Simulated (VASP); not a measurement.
# CeO (Fm-3m) in VASP: further runs, part 2 of 2

VASP 6.6.1.

### 4 Single point, LDA+U, collinear spin, ferromagnetic start

INCAR

```
ALGO = Normal ; EDIFF = 1E-6
ENCUT = 600 ; GGA = CA
GGA_COMPAT = F ; ISIF = 2
ISMEAR = 0 ; ISPIN = 2
LASPH = T ; LCHARG = F
LDAU = T ; LDAUJ = 0 0
LDAUL = 3 -1 ; LDAUPRINT = 1
LDAUTYPE = 2 ; LDAUU = 2 0
LMAXMIX = 6 ; LORBIT = 11
LREAL = F ; LWAVE = F
MAGMOM = 1 0 ; NBANDS = 20
NELM = 200 ; PREC = Accurate
SIGMA = 0.05
```

KPOINTS

```
k-points
0
Gamma
  7 7 7
```

POSCAR

```
CeO
1.0
    0.0000000000      2.4259607300      2.4259607300
    2.4259607300      0.0000000000      2.4259607300
    2.4259607300      2.4259607300      0.0000000000
Ce O
1 1
Direct
    0.5000000000      0.5000000000      0.5000000000
    0.0000000000      0.0000000000      0.0000000000
```

Potentials or basis: VASP PAW LDA potentials, release 64 (Ce, O).

The run is started by

```sh
$ cat potpaw_LDA.64/Ce/POTCAR potpaw_LDA.64/O/POTCAR > POTCAR
$ mpirun -np 1 vasp_std > vasp.out
```

OUTCAR:

```text
EDIFF = 1E-6
   ENCUT = 600
   GGA = CA
   ISIF = 2
   ISMEAR = 0
   ISPIN = 2
   LASPH = T
   LORBIT = 11
   LREAL = F
   NELM = 200
   PREC = Accurate

 ion  position               nearest neighbor table
   1  0.500  0.500  0.500-   2 2.43   2 2.43   2 2.43   2 2.43   2 2.43   2 2.43
   2  0.000  0.000  0.000-   1 2.43   1 2.43   1 2.43   1 2.43   1 2.43   1 2.43

  LATTYP: Found a face centered cubic cell.
 ALAT       =     4.8519214600

  Lattice vectors:

 A1 = (   0.0000000000,   2.4259607300,   2.4259607300)
 A2 = (   2.4259607300,   0.0000000000,   2.4259607300)
 A3 = (   2.4259607300,   2.4259607300,   0.0000000000)

Analysis of symmetry for initial positions (statically):
=====================================================================
 Subroutine PRICEL returns:
 Original cell was already a primitive cell.

 Routine SETGRP: Setting up the symmetry group for a
 face centered cubic supercell.

 Subroutine GETGRP returns: Found 48 space group operations
 (whereof 48 operations were pure point group operations)
 out of a pool of 48 trial point group operations.

The static configuration has the point symmetry O_h .

Analysis of symmetry for dynamics (positions and initial velocities):
=====================================================================
 Subroutine PRICEL returns:
 Original cell was already a primitive cell.

 Routine SETGRP: Setting up the symmetry group for a
 face centered cubic supercell.

 Subroutine GETGRP returns: Found 48 space group operations
 (whereof 48 operations were pure point group operations)
 out of a pool of 48 trial point group operations.

The dynamic configuration has the point symmetry O_h .

Analysis of structural, dynamic, and magnetic symmetry:
=====================================================================
 Subroutine PRICEL returns:
 Original cell was already a primitive cell.

 Routine SETGRP: Setting up the symmetry group for a
 face centered cubic supercell.

 Subroutine GETGRP returns: Found 48 space group operations
 (whereof 48 operations were pure point group operations)
 out of a pool of 48 trial point group operations.

The overall configuration has the point symmetry O_h .

 Subroutine INISYM returns: Found 48 space group operations
 (whereof 48 operations are pure point group operations),
 and found     1 'primitive' translations

----------------------------------------------------------------------------------------
[... 161 lines left out ...]
  o =  0.0303  v =  0.6124 -0.0000 -0.7906 -0.0000  0.0039 -0.0049  0.0030  0.0000  0.0000  0.0000  0.0000  0.0000  0.0000  0.0000      0.0000  0.0000  0.0000  0.0000  0.0000  0.0000  0.0000  0.0000  0.0000  0.0000  0.0000  0.0000  0.0000  0.0000
  o =  0.0303  v =  0.0030 -0.0000 -0.0039  0.0000 -0.7906 -0.0031 -0.6124  0.0000  0.0000  0.0000  0.0000  0.0000  0.0000  0.0000      0.0000  0.0000  0.0000  0.0000  0.0000  0.0000  0.0000  0.0000  0.0000  0.0000  0.0000  0.0000  0.0000  0.0000
  o =  0.0303  v =  0.0030  0.0000 -0.0039 -0.0000 -0.0024  1.0000 -0.0019  0.0000  0.0000  0.0000  0.0000  0.0000  0.0000  0.0000      0.0000  0.0000  0.0000  0.0000  0.0000  0.0000  0.0000  0.0000  0.0000  0.0000  0.0000  0.0000  0.0000  0.0000
  o =  0.0761  v =  0.0000  0.0000  0.0000  0.0000  0.0000  0.0000  0.0000 -0.1141  0.0000 -0.0884  0.0050 -0.6060 -0.0000  0.7823      0.0000  0.0000  0.0000  0.0000  0.0000  0.0000  0.0000  0.0000  0.0000  0.0000  0.0000  0.0000  0.0000  0.0000
  o =  0.0761  v =  0.0000  0.0000  0.0000  0.0000  0.0000  0.0000  0.0000 -0.7823 -0.0000 -0.6060  0.0059  0.0884  0.0000 -0.1141      0.0000  0.0000  0.0000  0.0000  0.0000  0.0000  0.0000  0.0000  0.0000  0.0000  0.0000  0.0000  0.0000  0.0000
  o =  0.0761  v =  0.0000  0.0000  0.0000  0.0000  0.0000  0.0000  0.0000 -0.0052  0.0000 -0.0040 -1.0000 -0.0025 -0.0000  0.0033      0.0000  0.0000  0.0000  0.0000  0.0000  0.0000  0.0000  0.0000  0.0000  0.0000  0.0000  0.0000  0.0000  0.0000
  o =  0.0922  v =  0.1120 -0.0000  0.0868 -0.0066  0.6062  0.0000 -0.7826  0.0000  0.0000  0.0000  0.0000  0.0000  0.0000  0.0000      0.0000  0.0000  0.0000  0.0000  0.0000  0.0000  0.0000  0.0000  0.0000  0.0000  0.0000  0.0000  0.0000  0.0000
  o =  0.0922  v = -0.7826 -0.0000 -0.6062  0.0077  0.0868  0.0000 -0.1121  0.0000  0.0000  0.0000  0.0000  0.0000  0.0000  0.0000      0.0000  0.0000  0.0000  0.0000  0.0000  0.0000  0.0000  0.0000  0.0000  0.0000  0.0000  0.0000  0.0000  0.0000
  o =  0.0922  v =  0.0067  0.0000  0.0052  0.9999  0.0033  0.0000 -0.0043  0.0000  0.0000  0.0000  0.0000  0.0000  0.0000  0.0000      0.0000  0.0000  0.0000  0.0000  0.0000  0.0000  0.0000  0.0000  0.0000  0.0000  0.0000  0.0000  0.0000  0.0000
  o =  0.1471  v =  0.0000  0.0000  0.0000  0.0000  0.0000  0.0000  0.0000 -0.0000 -1.0000  0.0000 -0.0000 -0.0000  0.0000  0.0000      0.0000  0.0000  0.0000  0.0000  0.0000  0.0000  0.0000  0.0000  0.0000  0.0000  0.0000  0.0000  0.0000  0.0000
  o =  0.2234  v = -0.0000  1.0000 -0.0000 -0.0000  0.0000 -0.0000 -0.0000  0.0000  0.0000  0.0000  0.0000  0.0000  0.0000  0.0000      0.0000  0.0000  0.0000  0.0000  0.0000  0.0000  0.0000  0.0000  0.0000  0.0000  0.0000  0.0000  0.0000  0.0000

 number of electron      18.0000001 magnetization       0.1300057

 Free energy of the ion-electron system (eV)
  ---------------------------------------------------
  ext. energy  EPLUGINS =         0.00000000
  ---------------------------------------------------
  free energy    TOTEN  =       -17.62144017 eV

  energy without entropy =      -17.61990409  energy(sigma->0) =      -17.62067213

 E-fermi :  10.8346     XC(G=0): -12.5737

 val. band max:       10.7721981075   @ k =  -0.2857   0.4286   0.1429
 cond. band min:      10.8527729702   @ k =  -0.2857   0.4286   0.1429
 fundamental gap:      0.0805748627
 Fermi energy:        10.8346287258

 spin component 1

 k-point     1 :       0.0000    0.0000    0.0000
  band No.  band energies     occupation
      1     -24.5256      1.00000
      2      -8.5938      1.00000
      3      -6.0583      1.00000
      4      -6.0583      1.00000
      5      -6.0583      1.00000
      6       5.7272      1.00000
[... 436 lines left out ...]
      6       4.4483      1.00000
[... 12 lines left out ...]
     19      17.8226      0.00000
     20      18.7899      0.00000
 Fermi energy:        10.8346287258

 spin component 2

 k-point     1 :       0.0000    0.0000    0.0000
  band No.  band energies     occupation
      1     -24.4731      1.00000
      2      -8.5960      1.00000
      3      -6.0142      1.00000
      4      -6.0142      1.00000
      5      -6.0142      1.00000
      6       5.7347      1.00000
[... 449 lines left out ...]
     19      17.8561      0.00000
     20      18.8086      0.00000

------------------------ aborting loop because EDIFF is reached ----------------------------------------

  FORCE on cell =-STRESS in cart. coord.  units (eV):
  Direction    XX          YY          ZZ          XY          YZ          ZX
  --------------------------------------------------------------------------------------
  -------------------------------------------------------------------------------------
  Total        0.9230667      0.9230667      0.9230667      0.0000000      0.0000000      0.0000000
  in kB       51.7919650     51.7919650     51.7919650      0.0000000      0.0000000      0.0000000
  external PRESSURE =      51.7919650 kB  Pullay stress =       0.0000000 kB

 VOLUME and BASIS-vectors are now :
 -----------------------------------------------------------------------------
  energy-cutoff  :      600.00
  volume of cell :       28.55
      direct lattice vectors                 reciprocal lattice vectors
     0.000000000  2.425960730  2.425960730    -0.206103913  0.206103913  0.206103913
     2.425960730  0.000000000  2.425960730     0.206103913 -0.206103913  0.206103913
     2.425960730  2.425960730  0.000000000     0.206103913  0.206103913 -0.206103913

 POSITION                                       TOTAL-FORCE (eV/Angst)
 -----------------------------------------------------------------------------------
      2.42596      2.42596      2.42596         0.000000     -0.000000     -0.000000
      0.00000      0.00000      0.00000        -0.000000      0.000000      0.000000
 -----------------------------------------------------------------------------------
    total drift:                                0.000000      0.000000      0.000000

  FREE ENERGIE OF THE ION-ELECTRON SYSTEM (eV)
  ---------------------------------------------------
  free  energy   TOTEN  =       -17.6214401736 eV

  energy  without entropy=      -17.6199040899  energy(sigma->0) =      -17.62067213

 total charge

# of ion       s       p       d       f       tot
--------------------------------------------------
    1        2.020   5.730   1.110   1.040   9.900
    2        1.556   3.444   0.000   0.000   5.000
--------------------------------------------------
tot          3.576   9.175   1.110   1.040  14.900

 magnetization (x)

# of ion       s       p       d       f       tot
--------------------------------------------------
    1       -0.000   0.001  -0.005   0.132   0.128
    2       -0.000  -0.004   0.000   0.000  -0.004
--------------------------------------------------
tot         -0.000  -0.003  -0.005   0.132   0.124
```

OSZICAR:

```text
N       E                     dE             d eps       ncg     rms          rms(c)
DAV:   1     0.134714575455E+03    0.13471E+03   -0.82064E+03  1712   0.121E+03
DAV:   2    -0.517528107373E+01   -0.13989E+03   -0.11290E+03  1756   0.220E+02
DAV:   3    -0.192648525244E+02   -0.14090E+02   -0.13784E+02  1764   0.805E+01
[... 17 lines left out ...]
DAV:  21    -0.176214389108E+02   -0.11300E-04   -0.64471E-05  2020   0.223E-02    0.439E-02
DAV:  22    -0.176214399477E+02   -0.10369E-05   -0.44786E-06  1232   0.817E-03    0.172E-01
DAV:  23    -0.176214380348E+02    0.19129E-05   -0.33061E-05  1124   0.144E-02    0.591E-02
DAV:  24    -0.176214378849E+02    0.14998E-06   -0.79242E-05  1500   0.240E-02    0.116E-01
DAV:  25    -0.176214404334E+02   -0.25485E-05   -0.18517E-05  1040   0.111E-02    0.317E-02
DAV:  26    -0.176214401736E+02    0.25973E-06   -0.13970E-06   800   0.395E-03
   1 F= -.17621440E+02 E0= -.17620672E+02  d E =-.153608E-02  mag=     0.1292
```

stdout:

```text
POSCAR found type information on POSCAR CeO
 POSCAR found :  2 types and       2 ions
 scaLAPACK will be used
 LDA part: xc-table for (Slater(with rela. corr.)+CA(PZ))
 , standard interpolation
 POSCAR, INCAR and KPOINTS ok, starting setup
 FFT: planning ... GRIDC
 FFT: planning ... GRID_SOFT
 FFT: planning ... GRID
 WAVECAR not read
 entering main loop
```

Wall time 48 s (1 thread of Intel Xeon 8481C, shared host); peak memory 0.18 GiB.

What came out:

| Property | Result |
| --- | --- |
| Free energy | -17.6214 eV |
| Pressure | 5.2 GPa |
| Net moment | 0.13 μB per cell |
| Site moments | Ce +0.13; O -0.00 μB |
| Valence electrons inside the program's atomic spheres | Ce 9.90; O 5.00 |

Eigenvalues of the final occupation matrices:
| site | spin | trace | eigenvalues |
| --- | --- | --- | --- |
| site 1 f | 1 | 0.59 | 0.03 0.03 0.03 0.09 0.09 0.09 0.22 |
| site 1 f | 2 | 0.46 | 0.03 0.03 0.03 0.08 0.08 0.08 0.15 |

Caveat: the magnetic or orbital state may not be the lowest; the cell stands under pressure; spin-orbit coupling is left out, which moves the levels of the heavy elements. The state reached can hang on the start; a lower one may exist.

### 5 Overview

```tsv
spin	fixed moment (μB)	gap on the mesh (eV)	pressure (GPa)	moment (μB)
collinear	-	none	5.1	0.00
collinear, ferromagnetic start	1.1	-	9.2	1.10
collinear, ferromagnetic start	-	none	5.2	0.13
```

Alike in all rows: task single point; level LDA+U; potentials or basis VASP PAW LDA potentials, release 64 (Ce, O); Ce f U = 2.0 eV; cell as given; k mesh 7 × 7 × 7; cutoff (eV) 600; smearing gaussian 0.05 eV.

Caveats: the magnetic or orbital state may not be the lowest; the cell stands under pressure; spin-orbit coupling is left out, which moves the levels of the heavy elements; the total moment is fixed, so each spin has its own Fermi level and the state may be an excited one (at least some runs).

Absolute energies hang on the potentials; compare differences alone.

The gap in the log of VASP goes by the Fermi energy; the results here count the filled bands.